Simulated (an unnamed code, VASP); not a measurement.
**One calculation of WS2, two programs**

```
CELL_PARAMETERS angstrom
3.14578 0.00000 0.00000
-1.57289 2.72432 0.00000
0.00000 0.00000 33.90684
ATOMIC_POSITIONS crystal
W 0.33333 0.66667 0.50000
W 0.33333 0.66667 0.00000
S 0.72871 0.37876 0.45379
S 0.66667 0.33333 0.95379
S 0.66667 0.33333 0.04621
S 0.60462 0.28791 0.54621
```

Change from the starting cell: mode 7 (295.3 1/cm) frozen in, largest displacement +0.175 Å.

Alike in both runs: task single point; functional PBEsol; k mesh 12 × 12 × 1; occupations gaussian, width 0.05 eV; no spin polarisation.

```csv
,VASP,unnamed code
version,VASP 6.6.1,unnamed code
potentials or method,"VASP PAW PBE potentials, release 64 (W_sv, S)","scalar-relativistic, plane waves, PAW"
plane-wave cutoff (eV),520,420
valence electrons in the cell,52,52
```

|  | VASP | unnamed code | unnamed code less VASP |
| --- | --- | --- | --- |
| gap on the k mesh at the Fermi level (eV) | 1.87 | 1.87 | -0.005 |
| least direct gap on the mesh (eV) | 1.87 | 1.87 | -0.005 |
| rms of the force components (eV/Å) | 0.632 | 0.629 | -0.0027 |

VASP's potentials were made for PBE, not for PBEsol. Atom by atom the forces differ by 0.011 eV/Å (rms over components). With one functional, cell and mesh, what is left measures potentials, basis and numerics.

Spin-orbit coupling is off throughout.

Time and hardware:

|  | VASP | unnamed code |
| --- | --- | --- |
| wall time | not given | 50 s |
| run on | 1 core | 2 threads |
| processor | Intel Xeon 8259CL | Arm Neoverse V1 |
| launch command | `mpirun -np 1 vasp_std > vasp.out` | `dft run input.yaml --threads 2 --pin off --max-ram 5120MiB --backend cpu --events-out ev --progress --plain --runs-dir out` |

Each time is that of a single run on a shared host, so it is rough. A time includes anything else that the run computed. The unnamed code was a development build.
